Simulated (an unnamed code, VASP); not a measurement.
# One calculation of Ga2SeS3, two programs

INCAR

```
PREC     = Accurate       # precision mode
ENCUT    = 600            # plane-wave cutoff, eV
EDIFF    = 1E-7           # SCF threshold, eV
ISMEAR   = 0              # smearing method
SIGMA    = 0.15           # smearing width, eV
LREAL    = False          # projectors in reciprocal space
LASPH    = True           # aspherical terms in the spheres
NELM     = 100            # most SCF steps
ALGO     = Normal         # electronic algorithm
ISIF     = 3              # what is computed and relaxed
LWAVE    = False          # write WAVECAR
LCHARG   = False          # write CHGCAR
GGA      = PE             # functional
IBRION   = 2              # ionic algorithm
NSW      = 36             # ionic steps
EDIFFG   = -0.08          # ionic threshold
```

The input KPOINTS:

```
Automatic mesh
0
Gamma
  4 4 4
```

POSCAR

```
Ga2SeS3
1.0
   -1.9403948400      1.9403948400      8.2330591700
    1.9403948400     -1.9403948400      8.2330591700
    1.9403948400      1.9403948400     -8.2330591700
Ga Se S
2 1 3
Direct
    0.8323381500      0.8323381500      0.0000000000
    0.1676618500      0.1676618500      0.0000000000
    0.5000000000      0.5000000000      0.0000000000
    0.6709891600      0.6709891600      0.0000000000
    0.0000000000      0.0000000000      0.0000000000
    0.3290108400      0.3290108400      0.0000000000
```

Input for the unnamed code:

```yaml
crystal:
  lattice:
    - [-1.94039484, 1.94039484, 8.23305917]
    - [1.94039484, -1.94039484, 8.23305917]
    - [1.94039484, 1.94039484, -8.23305917]
  atoms:
    - { symbol: Ga, position: [0.83233815, 0.83233815, 0.0] }
    - { symbol: Ga, position: [0.16766185, 0.16766185, 0.0] }
    - { symbol: Se, position: [0.5, 0.5, 0.0] }
    - { symbol: S, position: [0.67098916, 0.67098916, 0.0] }
    - { symbol: S, position: [0.0, 0.0, 0.0] }
    - { symbol: S, position: [0.32901084, 0.32901084, 0.0] }
basis:
  ecutwfc: 420
kpoints:
  mp_grid: { grid: [4, 4, 4] }
hamiltonian:
  xc: pbe
scf:
  occupations: { method: gaussian, width: 0.15 }
  lower_state_search: "off"
output:
  forces: true
  stress: true
  eigenvalues: true
relax:
  adjacent_minimum: "off"
  f_tol: 0.08
  max_steps: 16
  cell: { stress_tol: 0.8 }
```

Change from the starting cell: species swapped into the Na3BrCl2 type (I4/mmm, No. 139).

Alike in both runs: task relaxation of cell and atoms; functional PBE; k mesh 4 × 4 × 4; occupations gaussian, width 0.15 eV; no spin polarisation.

|  | VASP | unnamed code |
| --- | --- | --- |
| version | VASP 6.6.1 | unnamed code |
| potentials or method | VASP PAW PBE potentials, release 64 (Ga_d, Se, S) | scalar-relativistic, plane waves, PAW |
| plane-wave cutoff (eV) | 600 | 420 |
| valence electrons in the cell | 50 | 60 |

```tsv
	VASP	unnamed code	unnamed code less VASP
gap on the k mesh at the Fermi level, each at its own relaxed structure (eV)	none	none	-
relaxed volume (Å³/atom)	19.08	19.06	-0.018
relaxed length of the cell vector where the two differ most in proportion (Å)	8.766	8.752	-0.0143
```

A gap of «none» marks a metal or a gap that the smearing closes. VASP's potentials hold 50 valence electrons a cell and the unnamed code's 60, so a difference there can come from the potentials and not from the codes.

The k mesh is coarse, so the values compare programs but aren't converged.

Time and hardware:

- unnamed code: 37 s of wall time on 1 thread of an Intel Xeon Platinum 8259CL (Skylake/Cascade Lake), started by `dft run input.yaml --threads 1 --pin off --max-ram 2560MiB --backend cpu --events-out ev --progress --plain --runs-dir out`.

Each time is that of a single run on a shared host, so it is rough. The unnamed code's time covers its whole relaxation, of 6 steps. The unnamed code was a development build. These times show the scale of the cost.
